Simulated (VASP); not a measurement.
# LaY4F (F-43m) in VASP: relaxation of cell and atoms with PBE

Aim: the relaxation of cell and atoms of LaY4F with PBE.

Program: VASP 6.6.1. These are calculated values, not measurements. Logs are shortened: lines on timing, memory, paths and dates and some standing lists are left out, and cuts for length are marked.

## Step 1: The cell of the first run

Symmetry: F-43m, No. 216, cubic system. Conventional cell: a = 8.087 Å, b = 8.087 Å, c = 8.087 Å, α = 90.00°, β = 90.00°, γ = 90.00°. Within 4.4 Å of La (site symmetry -43m) lie 12 Y at 3.35 Å and 4 F at 3.50 Å. Within 3.7 Å of Y (site symmetry 3m) lie 6 Y at 2.84 to 2.87 Å and 3 La at 3.35 Å and 3 F at 3.35 Å. F (site symmetry -43m) has 12 Y at 3.35 Å and 4 La at 3.50 Å within 4.4 Å.

The cell was generated, and may not be a known phase.

## Step 2: Relaxation of cell and atoms, PBE

Contents of INCAR:

```
SYSTEM = LaY4F
PREC     = Accurate       ! precision mode
ENCUT    = 1350           ! plane-wave cutoff, eV
EDIFF    = 1E-7           ! SCF threshold, eV
ISMEAR   = 0              ! smearing method
SIGMA    = 0.1            ! smearing width, eV
LREAL    = .FALSE.        ! projectors in reciprocal space
LASPH    = .TRUE.         ! aspherical terms in the spheres
NELM     = 200            ! most SCF steps
ALGO     = Normal         ! electronic algorithm
ISIF     = 3              ! what is computed and relaxed
LWAVE    = .FALSE.        ! write WAVECAR
LCHARG   = .FALSE.        ! write CHGCAR
GGA      = PE             ! functional
IBRION   = 2              ! ionic algorithm
NSW      = 90             ! ionic steps
EDIFFG   = -0.04          ! ionic threshold
GGA_COMPAT= .FALSE.      
NELMIN   = 4            
LMAXMIX  = 6              ! l up to which the mixer works
```

Contents of KPOINTS:

```
Automatic mesh
0
G
  4 4 4
  0 0 0
```

Contents of POSCAR:

```
LaY4F
1.0
    0.0000000000      4.0437221000      4.0437221000
    4.0437221000      0.0000000000      4.0437221000
    4.0437221000      4.0437221000      0.0000000000
La Y F
1 4 1
Direct
    0.0000000000      0.0000000000      0.0000000000
    0.8769740200      0.3743419900      0.3743419900
    0.3743419900      0.3743419900      0.3743419900
    0.3743419900      0.8769740200      0.3743419900
    0.3743419900      0.3743419900      0.8769740200
    0.7500000000      0.7500000000      0.7500000000
```

Potentials or basis: VASP PAW PBE potentials, release 64 (La, Y_sv, F_h).

Command:

```bash
$ cat potpaw_PBE.64/La/POTCAR potpaw_PBE.64/Y_sv/POTCAR potpaw_PBE.64/F_h/POTCAR > POTCAR
$ mpirun -np 1 vasp_std > vasp.out
```

OUTCAR:

```text
SYSTEM = LaY4F
   PREC = Accurate
   ENCUT = 1350
   EDIFF = 1E-7
   ISMEAR = 0
   LREAL = .FALSE.
   LASPH = .TRUE.
   NELM = 200
   ISIF = 3
   GGA = PE
   IBRION = 2
   NSW = 90
   EDIFFG = -0.04
   NELMIN = 4

 ion  position               nearest neighbor table
   1  0.000  0.000  0.000-   2 3.35   4 3.35   5 3.35   3 3.35   3 3.35   3 3.35   5 3.35   2 3.35
                             4 3.35   5 3.35   2 3.35   4 3.35
   2  0.877  0.374  0.374-   3 2.84   4 2.84   5 2.84   4 2.87   5 2.87   3 2.87   1 3.35   1 3.35
                             1 3.35
   3  0.374  0.374  0.374-   2 2.84   4 2.84   5 2.84   2 2.87   4 2.87   5 2.87   1 3.35   1 3.35
                             1 3.35
   4  0.374  0.877  0.374-   2 2.84   3 2.84   5 2.84   2 2.87   5 2.87   3 2.87   1 3.35   1 3.35
                             1 3.35
   5  0.374  0.374  0.877-   2 2.84   3 2.84   4 2.84   4 2.87   2 2.87   3 2.87   1 3.35   1 3.35
                             1 3.35
   6  0.750  0.750  0.750-

  LATTYP: Found a face centered cubic cell.
 ALAT       =     8.0874442000

  Lattice vectors:

 A1 = (   0.0000000000,   4.0437221000,   4.0437221000)
 A2 = (   4.0437221000,   0.0000000000,   4.0437221000)
 A3 = (   4.0437221000,   4.0437221000,   0.0000000000)

Analysis of symmetry for initial positions (statically):
=====================================================================
 Subroutine PRICEL returns:
 Original cell was already a primitive cell.

 Routine SETGRP: Setting up the symmetry group for a
 face centered cubic supercell.

 Subroutine GETGRP returns: Found 24 space group operations
 (whereof 24 operations were pure point group operations)
 out of a pool of 48 trial point group operations.

The static configuration has the point symmetry T_d .

Analysis of symmetry for dynamics (positions and initial velocities):
=====================================================================
 Subroutine PRICEL returns:
 Original cell was already a primitive cell.

 Routine SETGRP: Setting up the symmetry group for a
 face centered cubic supercell.

 Subroutine GETGRP returns: Found 24 space group operations
 (whereof 24 operations were pure point group operations)
 out of a pool of 48 trial point group operations.

The dynamic configuration has the point symmetry T_d .

 Subroutine INISYM returns: Found 24 space group operations
 (whereof 24 operations are pure point group operations),
 and found     1 'primitive' translations

----------------------------------------------------------------------------------------

                                     Primitive cell

  volume of cell :     132.2434

  direct lattice vectors                    reciprocal lattice vectors
     0.000000000  4.043722100  4.043722100    -0.123648457  0.123648457  0.123648457
     4.043722100  0.000000000  4.043722100     0.123648457 -0.123648457  0.123648457
     4.043722100  4.043722100  0.000000000     0.123648457  0.123648457 -0.123648457

  length of vectors
     5.718686636  5.718686636  5.718686636     0.214165411  0.214165411  0.214165411

  position of ions in fractional coordinates (direct lattice)
     0.000000000  0.000000000  0.000000000
     0.876974020  0.374341990  0.374341990
     0.374341990  0.374341990  0.374341990
     0.374341990  0.876974020  0.374341990
     0.374341990  0.374341990  0.876974020
     0.750000000  0.750000000  0.750000000

  ion indices of the primitive-cell ions
   primitive index   ion index
                 1           1
                 2           2
                 3           3
                 4           4
                 5           5
                 6           6

----------------------------------------------------------------------------------------

 KPOINTS: Automatic mesh

Automatic generation of k-mesh.
 Grid dimensions read from file:
 generate k-points for:    4    4    4

 Generating k-lattice:

  Cartesian coordinates                     Fractional coordinates (reciprocal lattice)
    -0.030912114  0.030912114  0.030912114     0.250000000  0.000000000  0.000000000
     0.030912114 -0.030912114  0.030912114     0.000000000  0.250000000  0.000000000
     0.030912114  0.030912114 -0.030912114     0.000000000  0.000000000  0.250000000

  Length of vectors
     0.053541353  0.053541353  0.053541353

  Shift w.r.t. Gamma in fractional coordinates (k-lattice)
     0.000000000  0.000000000  0.000000000

 Subroutine IBZKPT returns following result:
 ===========================================

 Found      8 irreducible k-points:

 Following reciprocal coordinates:
            Coordinates               Weight
  0.000000  0.000000  0.000000      1.000000
  0.250000  0.000000  0.000000      8.000000
  0.500000  0.000000  0.000000      4.000000
  0.250000  0.250000  0.000000      6.000000
  0.500000  0.250000  0.000000     24.000000
 -0.250000  0.250000  0.000000     12.000000
  0.500000  0.500000  0.000000      3.000000
 -0.250000  0.500000  0.250000      6.000000
   k-points           NKPTS =      8   k-points in BZ     NKDIM =      8   number of bands    NBANDS=     37
   number of dos      NEDOS =    301   number of ions     NIONS =      6
   total plane-waves  NPLWV = 343000
   dimension x,y,z NGX =    70 NGY =   70 NGZ =   70
   dimension x,y,z NGXF=   140 NGYF=  140 NGZF=  140
   ions per type =               1   4   1
   NGX,Y,Z   is equivalent  to a cutoff of  20.35, 20.35, 20.35 a.u.
   NGXF,Y,Z  is equivalent  to a cutoff of  40.70, 40.70, 40.70 a.u.
 SYSTEM =  LaY4F
   PREC   = accura    normal or accurate (medium, high low for compatibility)
   ISTART =      0    job   : 0-new  1-cont  2-samecut
   ICHARG =      2    charge: 1-file 2-atom 10-const
   ISPIN  =      1    spin polarized calculation?
   LNONCOLLINEAR =      F non collinear calculations
   LSORBIT =      F    spin-orbit coupling
   LASPH  =      T    aspherical Exc in radial PAW
   ENCUT  = 1350.0 eV  99.22 Ry    9.96 a.u.  17.13 17.13 17.13*2*pi/ulx,y,z
   NELM   =    200;   NELMIN=  4; NELMDL= -5     # of ELM steps
   EDIFF  = 0.1E-06   stopping-criterion for ELM
   LREAL  =      F    real-space projection
   EDIFFG = -.4E-01   stopping-criterion for IOM
   NSW    =     90    number of steps for IOM
   IBRION =      2    ionic relax: 0-MD 1-quasi-New 2-CG
   NFREE  =      1    steps in history (QN), initial steepest desc. (CG)
   ISIF   =      3    stress and relaxation
   ISYM   =      2    0-nonsym 1-usesym 2-fastsym
   POTIM  = 0.5000    time-step for ionic-motion
   TEBEG  =    0.0;   TEEND  =   0.0 temperature during run
   PSTRESS=    0.0 pullay stress
   NELECT =      62.0000    total number of electrons
   NUPDOWN=      -1.0000    fix difference up-down
   EMIN   =  10.00;   EMAX   =-10.00  energy-range for DOS
   EFERMI =   0.00;   METHOD = LEGACY
   ISMEAR =     0;   SIGMA  =   0.10  broadening in eV -4-tet -1-fermi 0-gaus
   EFERMI_NEDOS =   21; number of points for ismear=-14 and -15
   IALGO  =     38    algorithm
   IMIX   =      4    mixing-type and parameters
     AMIX     =   0.40;   BMIX     =  1.00
     AMIX_MAG =   1.60;   BMIX_MAG =  1.00
  volume/ion in A,a.u.               =      22.04       148.74
  Fermi-wavevector in a.u.,A,eV,Ry     =   1.271786  2.403327 22.006608  1.617440
  Thomas-Fermi vector in A             =   2.404700
   LORBIT       =      0    0 simple, 1 ext, 2 COOP (PROOUT), +10 PAW based schemes
   GGA     = PE    functional components
   LHFCALC =     F    Hartree Fock is set to
   AEXX    =    0.0000 exact exchange contribution
   IVDW    =     0    specifies the selected vdW correction
   LEPSILON=     F    determine dielectric tensor
   LRPA    =     F    only Hartree local field effects (RPA)
 conjugate gradient relaxation of ions
 non-spin polarized calculation
 Gauss-broadening in eV      SIGMA  =   0.10
  energy-cutoff  :     1350.00
  volume of cell :      132.24
 maximum number of plane-waves:     15009
 NGX is ok and might be reduce to    70

--------------------------------------- Ionic step        1  -------------------------------------------

 number of electron      61.9999999 magnetization

 Free energy of the ion-electron system (eV)
  ---------------------------------------------------
  ext. energy  EPLUGINS =         0.00000000
  ---------------------------------------------------
  free energy    TOTEN  =       -27.51919217 eV

  energy without entropy =      -27.49735514  energy(sigma->0) =      -27.50827366

 E-fermi :   5.7929     XC(G=0): -10.5742

 val. band max:        5.7416495660   @ k =  -0.2500   0.2500   0.0000
 cond. band min:       5.8638544819   @ k =   0.2500   0.2500   0.0000
 fundamental gap:      0.1222049159
 Fermi energy:         5.7928514406

 k-point     1 :       0.0000    0.0000    0.0000
  band No.  band energies     occupation
      1     -36.6093      2.00000
      2     -36.0432      2.00000
      3     -36.0432      2.00000
      4     -36.0432      2.00000
      5     -26.1822      2.00000
      6     -18.5195      2.00000
[... 531 lines left out ...]
 POSITION                                       TOTAL-FORCE (eV/Angst)
 -----------------------------------------------------------------------------------
      9.39576      9.39576      9.39576        -0.000000     -0.000000     -0.000000
      3.51463      5.88112      5.88112        -0.057896      0.057896      0.057896
      3.51463      3.51463      3.51463        -0.057896     -0.057896     -0.057896
      5.88112      3.51463      5.88112         0.057896     -0.057896      0.057896
      5.88112      5.88112      3.51463         0.057896      0.057896     -0.057896
      7.04682      7.04682      7.04682        -0.000000     -0.000000     -0.000000
 -----------------------------------------------------------------------------------
    total drift:                                0.000073      0.000073      0.000073

  FREE ENERGIE OF THE ION-ELECTRON SYSTEM (eV)
  ---------------------------------------------------
  free  energy   TOTEN  =       -31.2062854126 eV

  energy  without entropy=      -31.1291159249  energy(sigma->0) =      -31.16770067

--------------------------------------- Ionic step        7  -------------------------------------------

 number of electron      62.0000001 magnetization

 Free energy of the ion-electron system (eV)
  ---------------------------------------------------
  ext. energy  EPLUGINS =         0.00000000
  ---------------------------------------------------
  free energy    TOTEN  =       -31.20815941 eV

  energy without entropy =      -31.13069360  energy(sigma->0) =      -31.16942650

 E-fermi :   2.9052     XC(G=0):  -8.7115

 val. band max:        2.8935166553   @ k =   0.5000   0.0000   0.0000
 cond. band min:       2.9106048047   @ k =   0.2500   0.0000   0.0000
 fundamental gap:      0.0170881495
 Fermi energy:         2.9051506338

 k-point     1 :       0.0000    0.0000    0.0000
  band No.  band energies     occupation
      1     -40.0541      2.00000
      2     -39.9463      2.00000
      3     -39.9463      2.00000
      4     -39.9463      2.00000
      5     -30.1854      2.00000
      6     -20.5526      2.00000
[... 331 lines left out ...]
 POSITION                                       TOTAL-FORCE (eV/Angst)
 -----------------------------------------------------------------------------------
      0.00000      0.00000      0.00000         0.000000      0.000000      0.000000
      3.51050      5.88775      5.88775         0.001609     -0.001609     -0.001609
      3.51050      3.51050      3.51050         0.001609      0.001609      0.001609
      5.88775      3.51050      5.88775        -0.001609      0.001609     -0.001609
      5.88775      5.88775      3.51050        -0.001609     -0.001609      0.001609
      7.04869      7.04869      7.04869         0.000000      0.000000      0.000000
 -----------------------------------------------------------------------------------
    total drift:                                0.000073      0.000073      0.000073

  FREE ENERGIE OF THE ION-ELECTRON SYSTEM (eV)
  ---------------------------------------------------
  free  energy   TOTEN  =       -31.2081594063 eV

  energy  without entropy=      -31.1306935994  energy(sigma->0) =      -31.16942650

 reached required accuracy - stopping structural energy minimisation
```

Wall time 31 min (1 thread of Intel Xeon Platinum 8488C (Sapphire Rapids), shared host); peak memory 0.91 GiB.

What came out:

- Free energy: -31.2082 eV
- Relaxed volume: 34.59 Å³/atom
- Relaxed cell: a = 6.646 Å, b = 6.646 Å, c = 6.646 Å, α = 60.00°, β = 60.00°, γ = 60.00°
- Space group after relaxing (to 0.1 Å): F-43m (No. 216)
- Energy gained by relaxing: 614.8 meV/atom
- Ionic steps: 7
- Pressure after relaxing: 0.2 GPa
- Band gap on the k mesh: zero (bands 31 and 32 overlap by 0.18 eV)

Forces on the atoms (eV/Å):
```
La   0.000  0.000  0.000
Y    0.002 -0.002 -0.002
Y    0.002  0.002  0.002
Y   -0.002  0.002 -0.002
Y   -0.002 -0.002  0.002
F    0.000  0.000  0.000
```

Step by step:
```tsv
step	energy change (eV)	largest force (eV/Å)	pressure (GPa)	volume (Å³)
1	0.0000	0.1253	21.38	132.24
2	-3.6231	0.2184	1.59	196.90
3	-3.5574	0.2800	-1.98	227.18
4	-3.6789	0.2535	-0.04	208.90
5	-3.6781	0.2493	0.18	207.13
6	-3.6871	0.1003	0.17	207.36
7	-3.6890	0.0028	0.17	207.53
```

Final structure:
```
CELL_PARAMETERS angstrom
0.00000 4.69913 4.69913
4.69913 0.00000 4.69913
4.69913 4.69913 0.00000
ATOMIC_POSITIONS crystal
La 0.00000 0.00000 0.00000
Y 0.87942 0.37353 0.37353
Y 0.37353 0.37353 0.37353
Y 0.37353 0.87942 0.37353
Y 0.37353 0.37353 0.87942
F 0.75000 0.75000 0.75000
```

Caveat: the volume moved by over 15 % at a fixed basis, so the end points are rough; spin-orbit coupling is left out, which moves the levels of the heavy elements.
